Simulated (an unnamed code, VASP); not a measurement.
# MnO2 in VASP and in the unnamed code

The input INCAR:

```
SYSTEM = MnO2
PREC = Accurate ; ENCUT = 520
EDIFF = 1E-7 ; ISMEAR = 0
SIGMA = 0.05 ; LREAL = .False.
LASPH = .True. ; NELM = 200
ALGO = Normal ; ISIF = 2
LWAVE = .False. ; LCHARG = .False.
ISPIN = 2 ; MAGMOM = 0.94 0 0
LORBIT = 11 ; LMAXMIX = 4
LDIPOL = .True. ; IDIPOL = 3
DIPOL = 0.5 0.5 0.500 ; GGA = PE
IVDW = 12 ; IBRION = 2
NSW = 60 ; EDIFFG = -0.04
GGA_COMPAT = .False. ; NELMIN = 4
NELMDL = -8
```

The input KPOINTS:

```
regular mesh
0
Gamma
  12 12 1
  0 0 0
```

The input POSCAR:

```
MnO2
1.0
    2.6459023262      0.0000000000      0.0000000000
   -1.3229511631      2.2914186305      0.0000000000
    0.0000000000      0.0000000000     19.2528039551
Mn O
1 2
Direct
    0.0000000000      0.0000000000      0.5000000000
    0.3333333333      0.6666666667      0.5585058665
    0.3333333333      0.6666666667      0.4414941335
```

Input for the unnamed code:

```yaml
crystal:
  lattice:
    - [2.6459023262, 0.0, 0.0]
    - [-1.3229511631, 2.2914186305, 0.0]
    - [0.0, 0.0, 19.2528039551]
  atoms:
    - { symbol: Mn, position: [0.0, 0.0, 0.5], spin: 0.94 }
    - { symbol: O, position: [0.3333333333, 0.6666666667, 0.5585058665] }
    - { symbol: O, position: [0.3333333333, 0.6666666667, 0.4414941335] }
basis:
  ecutwfc: 420.0
  fft_grid_basis: typed
kpoints:
  mp_grid: { grid: [12, 12, 1] }
hamiltonian:
  xc: pbe
  dispersion: d3bj
  pseudopotentials: { kind: paw }
scf:
  occupations: { method: gaussian, width: 0.05 }
output:
  forces: true
  eigenvalues: true
  populations: true
efield:
  axis: 3
  dipole_correction: true
  ramp_width: 0.04
magnetization:
  spin_polarized: true
relax:
  adjacent_minimum: "off"
  f_tol: 0.04
  max_steps: 40
```

Alike in both runs: task relaxation of the atoms; functional PBE; dispersion D3(BJ); k mesh 12 × 12 × 1; occupations gaussian, width 0.05 eV; collinear spin.

|  | VASP | unnamed code |
| --- | --- | --- |
| version | VASP 6.6.1 | unnamed code |
| potentials or method | VASP PAW PBE potentials, release 64 (Mn_pv, O) | scalar-relativistic, plane waves, PAW |
| plane-wave cutoff (eV) | 520 | 420 |
| valence electrons in the cell | 25 | 27 |

The unnamed code gave:

* gap on the k mesh at the Fermi level, each at its own relaxed structure (eV): none
* net moment per atom (μB): 0.32
* size of the moment on the site where the two differ most (μB): 0.94

Q: Which values does VASP return?

A: gap on the k mesh at the Fermi level, each at its own relaxed structure (eV): none; net moment per atom (μB): 0.32; size of the moment on the site where the two differ most (μB): 1.04.

Site moments also hang on the region over which each program counts them. A gap of «none» marks a metal or a gap that the smearing closes. VASP's potentials hold 25 valence electrons a cell and the unnamed code's 27, so a difference there can come from the potentials and not from the codes.

Time and hardware:

|  | VASP | unnamed code |
| --- | --- | --- |
| wall time | not given | 42 s |
| run on | 1 core | 1 thread |
| processor | Intel Xeon 8259CL | Arm Neoverse N1 |
| launch command | `mpirun -np 1 vasp_std > vasp.out` | `dft run input.yaml --threads 1 --pin off --max-ram 2211MiB --backend cpu --events-out ev --progress --plain --runs-dir out` |

Each time is that of a single run on a host shared with other jobs, which can slow it. The unnamed code's time covers its whole relaxation, of 2 steps. The unnamed code was a development build. These times show the scale of the cost.
